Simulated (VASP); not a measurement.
# AgSnClF5 (P1) in VASP: single point with r2SCAN

Aim: the single point of AgSnClF5 with r2SCAN.

Everything below comes from runs of VASP 6.6.1. Logs are shortened: lines on timing, memory, paths and dates and some standing lists are left out, and cuts for length are marked.

**1. The cell of the first run**

The typed cell holds 8 atoms: a = 5.600 Å, b = 5.676 Å, c = 5.908 Å, α = 118.71°, β = 119.94°, γ = 61.22°.

**2. Single point, r2SCAN**

Contents of POSCAR:

```
AgSnClF5
1.0
    2.8325020000      4.8299690000     -0.0984910000
   -2.9089090000      4.8740830000     -0.0280560000
   -0.0358790000     -3.2983190000      4.9016890000
Sn Ag F Cl
1 1 5 1
Direct
    0.9882770000      0.0094610000      0.0109100000
    0.5012060000      0.5055380000      0.5021700000
    0.4152820000      0.8036330000      0.2379920000
    0.8288290000      0.0163130000      0.2616640000
    0.5651420000      0.2018600000      0.7600010000
    0.9684540000      0.5732830000      0.7467380000
    0.1919550000      0.9669000000      0.7503980000
    0.0089000000      0.4276550000      0.2501150000
```

Contents of INCAR.step1:

```
SYSTEM = AgSnClF5
  PREC = Accurate
  ENCUT = 520
  ISMEAR = -5
  SIGMA = 0.1
  LREAL = .False.
  LASPH = .True.
  NELM = 100
  LMAXMIX = 4
  NBANDS = 44
  NELECT = 65.0
  GGA = PE
  ALGO = Normal
  EDIFF = 1E-4
  LWAVE = .True.
  LCHARG = .False.
```

Contents of INCAR.step2:

```
SYSTEM = AgSnClF5
  PREC = Accurate
  ENCUT = 520
  EDIFF = 1E-7
  ISMEAR = -1
  SIGMA = 0.1
  LREAL = .False.
  LASPH = .True.
  NELM = 100
  ALGO = Normal
  ISIF = 2
  LWAVE = .False.
  LCHARG = .False.
  LMAXMIX = 4
  METAGGA = R2SCAN
  LMIXTAU = .True.
  LORBIT = 11
  NBANDS = 44
  NELECT = 65.0
  ISTART = 1
```

Contents of KPOINTS:

```
Automatic mesh
0
Gamma
  4 4 4
  0 0 0
```

Potentials or basis: VASP PAW PBE potentials, release 64 (Sn_d, Ag, F, Cl).

The run is started by

```
cat potpaw_PBE.64/Sn_d/POTCAR potpaw_PBE.64/Ag/POTCAR potpaw_PBE.64/F/POTCAR potpaw_PBE.64/Cl/POTCAR > POTCAR
cp INCAR.step1 INCAR
mpirun -np 1 vasp_std > vasp.out
cp INCAR.step2 INCAR
mpirun -np 1 vasp_std > vasp.out
```

OUTCAR:

```text
SYSTEM = AgSnClF5
   PREC = Accurate
   ENCUT = 520
   EDIFF = 1E-7
   ISMEAR = -1
   LREAL = .False.
   LASPH = .True.
   NELM = 100
   ISIF = 2
   METAGGA = R2SCAN
   LORBIT = 11
   NELECT = 65.0
   ISTART = 1

 ion  position               nearest neighbor table
   1  0.988  0.009  0.011-   4 2.06   3 2.12   8 2.13   5 2.14   7 2.20   6 2.23
   2  0.501  0.506  0.502-   6 2.40   8 2.54   7 2.55   3 2.56   5 2.61   4 2.65
   3  0.415  0.804  0.238-   1 2.12   2 2.56
   4  0.829  0.016  0.262-   1 2.06   2 2.65
   5  0.565  0.202  0.760-   1 2.14   2 2.61
   6  0.968  0.573  0.747-   1 2.23   2 2.40
   7  0.192  0.967  0.750-   1 2.20   2 2.55
   8  0.009  0.428  0.250-   1 2.13   2 2.54

  LATTYP: Found a triclinic cell.
 ALAT       =     9.9671882492
 B/A-ratio  =     0.5694883917
 C/A-ratio  =     0.5784199083
 COS(alpha) =     0.0245837324
 COS(beta)  =     0.3340593454
 COS(gamma) =     0.8542294361

  Lattice vectors:

 A1 = (   2.8730300000,  -8.1724020000,   4.9297450000)
 A2 = (   2.9089090000,  -4.8740830000,   0.0280560000)
 A3 = (   2.7966230000,   1.5316500000,   4.8031980000)

Analysis of symmetry for initial positions (statically):
=====================================================================
 Subroutine PRICEL returns:
 Original cell was already a primitive cell.

 Routine SETGRP: Setting up the symmetry group for a
 triclinic supercell.

 Subroutine GETGRP returns: Found  1 space group operations
 (whereof  1 operations were pure point group operations)
 out of a pool of  2 trial point group operations.

The static configuration has the point symmetry C_1 .

Analysis of symmetry for dynamics (positions and initial velocities):
=====================================================================
 Subroutine PRICEL returns:
 Original cell was already a primitive cell.

 Routine SETGRP: Setting up the symmetry group for a
 triclinic supercell.

 Subroutine GETGRP returns: Found  1 space group operations
 (whereof  1 operations were pure point group operations)
 out of a pool of  2 trial point group operations.

The dynamic configuration has the point symmetry C_1 .

 Subroutine INISYM returns: Found  1 space group operations
 (whereof  1 operations are pure point group operations),
 and found     1 'primitive' translations

----------------------------------------------------------------------------------------

                                     Primitive cell

  volume of cell :     135.3210

  direct lattice vectors                    reciprocal lattice vectors
     2.832502000  4.829969000 -0.098491000     0.175868537  0.105375934  0.072194183
    -2.908909000  4.874083000 -0.028056000    -0.172553824  0.102574715  0.067758904
    -0.035879000 -3.298319000  4.901689000     0.002546122  0.002704459  0.205849763

  length of vectors
     5.600122195  5.676198006  5.908193512     0.217361059  0.211867088  0.205883273

  position of ions in fractional coordinates (direct lattice)
     0.988277000  0.009461000  0.010910000
     0.501206000  0.505538000  0.502170000
     0.415282000  0.803633000  0.237992000
     0.828829000  0.016313000  0.261664000
     0.565142000  0.201860000  0.760001000
     0.968454000  0.573283000  0.746738000
     0.191955000  0.966900000  0.750398000
     0.008900000  0.427655000  0.250115000

  ion indices of the primitive-cell ions
   primitive index   ion index
                 1           1
                 2           2
                 3           3
                 4           4
                 5           5
                 6           6
                 7           7
                 8           8

----------------------------------------------------------------------------------------

 KPOINTS: Automatic mesh

Automatic generation of k-mesh.
 Grid dimensions read from file:
 generate k-points for:    4    4    4

 Generating k-lattice:

  Cartesian coordinates                     Fractional coordinates (reciprocal lattice)
     0.043967134  0.026343984  0.018048546     0.250000000  0.000000000  0.000000000
    -0.043138456  0.025643679  0.016939726     0.000000000  0.250000000 -0.000000000
     0.000636530  0.000676115  0.051462441    -0.000000000  0.000000000  0.250000000

  Length of vectors
     0.054340265  0.052966772  0.051470818

  Shift w.r.t. Gamma in fractional coordinates (k-lattice)
     0.000000000  0.000000000  0.000000000

 Subroutine IBZKPT returns following result:
 ===========================================

 Found     36 irreducible k-points:

 Following reciprocal coordinates:
            Coordinates               Weight
  0.000000  0.000000  0.000000      1.000000
  0.250000 -0.000000  0.000000      2.000000
  0.500000 -0.000000  0.000000      1.000000
  0.000000  0.250000  0.000000      2.000000
  0.250000  0.250000  0.000000      2.000000
  0.500000  0.250000  0.000000      2.000000
[... 16 lines left out ...]
 -0.000000 -0.250000  0.250000      2.000000
  0.250000 -0.250000  0.250000      2.000000
 [... further k-points ...]
   k-points           NKPTS =     36   k-points in BZ     NKDIM =     36   number of bands    NBANDS=     44
   number of dos      NEDOS =    301   number of ions     NIONS =      8
   total plane-waves  NPLWV =  84672
   dimension x,y,z NGX =    42 NGY =   42 NGZ =   48
   dimension x,y,z NGXF=    84 NGYF=   84 NGZF=   96
   ions per type =               1   1   5   1
   NGX,Y,Z   is equivalent  to a cutoff of  12.47, 12.30, 13.51 a.u.
   NGXF,Y,Z  is equivalent  to a cutoff of  24.94, 24.60, 27.01 a.u.
 SYSTEM =  AgSnClF5
   PREC   = accura    normal or accurate (medium, high low for compatibility)
   ISTART =      1    job   : 0-new  1-cont  2-samecut
   ICHARG =      0    charge: 1-file 2-atom 10-const
   ISPIN  =      1    spin polarized calculation?
   LNONCOLLINEAR =      F non collinear calculations
   LSORBIT =      F    spin-orbit coupling
   LASPH  =      T    aspherical Exc in radial PAW
   ENCUT  =  520.0 eV  38.22 Ry    6.18 a.u.  10.41 10.55 10.99*2*pi/ulx,y,z
   NELM   =    100;   NELMIN=  2; NELMDL=  0     # of ELM steps
   EDIFF  = 0.1E-06   stopping-criterion for ELM
   LREAL  =      F    real-space projection
   EDIFFG = 0.1E-05   stopping-criterion for IOM
   NSW    =      0    number of steps for IOM
   IBRION =     -1    ionic relax: 0-MD 1-quasi-New 2-CG
   NFREE  =      0    steps in history (QN), initial steepest desc. (CG)
   ISIF   =      2    stress and relaxation
   ISYM   =      2    0-nonsym 1-usesym 2-fastsym
   POTIM  = 0.5000    time-step for ionic-motion
   TEBEG  =    0.0;   TEEND  =   0.0 temperature during run
   PSTRESS=    0.0 pullay stress
   NELECT =      65.0000    total number of electrons
   NUPDOWN=      -1.0000    fix difference up-down
   EMIN   =  10.00;   EMAX   =-10.00  energy-range for DOS
   EFERMI =   0.00;   METHOD = LEGACY
   ISMEAR =    -1;   SIGMA  =   0.10  broadening in eV -4-tet -1-fermi 0-gaus
   EFERMI_NEDOS =   21; number of points for ismear=-14 and -15
   IALGO  =     38    algorithm
   IMIX   =      4    mixing-type and parameters
     AMIX     =   0.40;   BMIX     =  1.00
     AMIX_MAG =   1.60;   BMIX_MAG =  1.00
  volume/ion in A,a.u.               =      16.92       114.15
  Fermi-wavevector in a.u.,A,eV,Ry     =   1.282107  2.422831 22.365232  1.643798
  Thomas-Fermi vector in A             =   2.414438
   LORBIT       =     11    0 simple, 1 ext, 2 COOP (PROOUT), +10 PAW based schemes
   METAGGA = R2SCAN    functional components
   LHFCALC =     F    Hartree Fock is set to
   AEXX    =    0.0000 exact exchange contribution
   IVDW    =     0    specifies the selected vdW correction
   LEPSILON=     F    determine dielectric tensor
   LRPA    =     F    only Hartree local field effects (RPA)
 non-spin polarized calculation
  energy-cutoff  :      520.00
  volume of cell :      135.32
 maximum number of plane-waves:      3663
 NGX is ok and might be reduce to    42
   NGX = 21   NGY = 21   NGZ = 21

 number of electron      65.0000003 magnetization

 Free energy of the ion-electron system (eV)
  ---------------------------------------------------
  ext. energy  EPLUGINS =         0.00000000
  ---------------------------------------------------
  free energy    TOTEN  =       -77.70386252 eV

  energy without entropy =      -77.32838979  energy(sigma->0) =      -77.51612615

 E-fermi :  -1.8040     XC(G=0):  -9.3819

 val. band max:       -1.8065317025   @ k =   0.2500   0.2500   0.0000
 cond. band min:      -1.8030144960   @ k =   0.5000   0.2500   0.2500
 fundamental gap:      0.0035172065
 Fermi energy:        -1.8039633688

 k-point     1 :       0.0000    0.0000    0.0000
  band No.  band energies     occupation
      1     -23.3266      2.00000
      2     -23.2157      2.00000
      3     -23.1413      2.00000
      4     -22.7221      2.00000
      5     -22.6411      2.00000
      6     -21.2616      2.00000
[... 36 lines left out ...]
     43      12.3872      0.00000
     44      12.4907      0.00000

 k-point     2 :       0.2500   -0.0000    0.0000
  band No.  band energies     occupation
      1     -23.3270      2.00000
      2     -23.1962      2.00000
      3     -23.1156      2.00000
      4     -22.7683      2.00000
      5     -22.6471      2.00000
      6     -21.2546      2.00000
[... 1026 lines left out ...]
 k-point    24 :       0.2500   -0.2500    0.2500
  band No.  band energies     occupation
      1     -23.3003      2.00000
      2     -23.1982      2.00000
      3     -23.0474      2.00000
      4     -22.8311      2.00000
      5     -22.6948      2.00000
      6     -21.2472      2.00000
[... 36 lines left out ...]
     43      12.3457      0.00000
     44      12.8496      0.00000

 [... further k-points ...]

------------------------ aborting loop because EDIFF is reached ----------------------------------------

  FORCE on cell =-STRESS in cart. coord.  units (eV):
  Direction    XX          YY          ZZ          XY          YZ          ZX
  --------------------------------------------------------------------------------------
  -------------------------------------------------------------------------------------
  Total      -24.9810351    -22.2941280    -22.3363623     -5.1267620      4.8863384     -4.3185496
  in kB     -295.7712132   -263.9586892   -264.4587358    -60.6999911     57.8534162    -51.1308944
  external PRESSURE =    -274.7295461 kB  Pullay stress =       0.0000000 kB

 VOLUME and BASIS-vectors are now :
 -----------------------------------------------------------------------------
  energy-cutoff  :      520.00
  volume of cell :      135.32
      direct lattice vectors                 reciprocal lattice vectors
     2.832502000  4.829969000 -0.098491000     0.175868537  0.105375934  0.072194183
    -2.908909000  4.874083000 -0.028056000    -0.172553824  0.102574715  0.067758904
    -0.035879000 -3.298319000  4.901689000     0.002546122  0.002704459  0.205849763

 POSITION                                       TOTAL-FORCE (eV/Angst)
 -----------------------------------------------------------------------------------
      2.77138      4.78348     -0.04412         4.319791     -3.887519     -4.179029
     -0.06891      3.22853      2.39793         0.170704      0.285734      0.395600
     -1.16995      5.13780      1.10311        -0.557716     -0.902709     -0.230007
      2.29082      3.21968      1.20051        -0.432472      0.594389     -0.417642
      0.98631      1.20677      3.66396         0.900403      0.842327      0.456390
      1.04873      5.00885      3.54881        -1.567242     -0.064235      0.310352
     -2.29583      3.16484      3.63218         0.301431     -1.088733      0.469685
     -1.22777      1.30245      1.21311        -3.134899      4.220747      3.194652
 -----------------------------------------------------------------------------------
    total drift:                               -0.001641      0.001129      0.000746

  FREE ENERGIE OF THE ION-ELECTRON SYSTEM (eV)
  ---------------------------------------------------
  free  energy   TOTEN  =       -77.7038625192 eV

  energy  without entropy=      -77.3283897854  energy(sigma->0) =      -77.51612615

 total charge

# of ion       s       p       d       tot
------------------------------------------
    1        0.797   0.889  10.255  11.941
    2        0.138   0.102   8.854   9.094
    3        1.751   4.194   0.000   5.945
    4        1.752   4.211   0.000   5.962
    5        1.752   4.178   0.000   5.930
    6        1.752   4.174   0.000   5.926
    7        1.752   4.161   0.000   5.913
    8        1.638   3.330   0.000   4.968
--------------------------------------------------
tot         11.330  25.240  19.109  55.679
```

Run time: 19 min. Hardware: 1 thread of Intel Xeon Platinum 8259CL at 2.50GHz (Skylake/Cascade Lake), shared host; peak memory 0.44 GiB.

What came out:

```
Free energy                                           : -77.7039 eV
Largest force                                         : 7.158 eV/Å
Valence electrons inside the program's atomic spheres : Sn 11.94; Ag 9.09; F 5.95, 5.96, 5.93, 5.91 (each value once); Cl 4.97
```

Forces in eV/Å, atoms in the order of the input:
```
Sn   4.320 -3.888 -4.179
Ag   0.171  0.286  0.396
F   -0.558 -0.903 -0.230
F   -0.432  0.594 -0.418
F    0.900  0.842  0.456
F   -1.567 -0.064  0.310
F    0.301 -1.089  0.470
Cl  -3.135  4.221  3.195
```

Caveat: the cell carries a net charge on a neutralising background, which shifts energy and pressure; the cell is charged against a uniform background, so pressure and absolute levels hang on convention; the PAW data sets were made with another functional, which shifts forces and pressure a little; spin-orbit coupling is left out, which moves the levels of the heavy elements; an odd number of electrons without spin polarisation forces a metal; a magnetic or distorted state may lie lower.
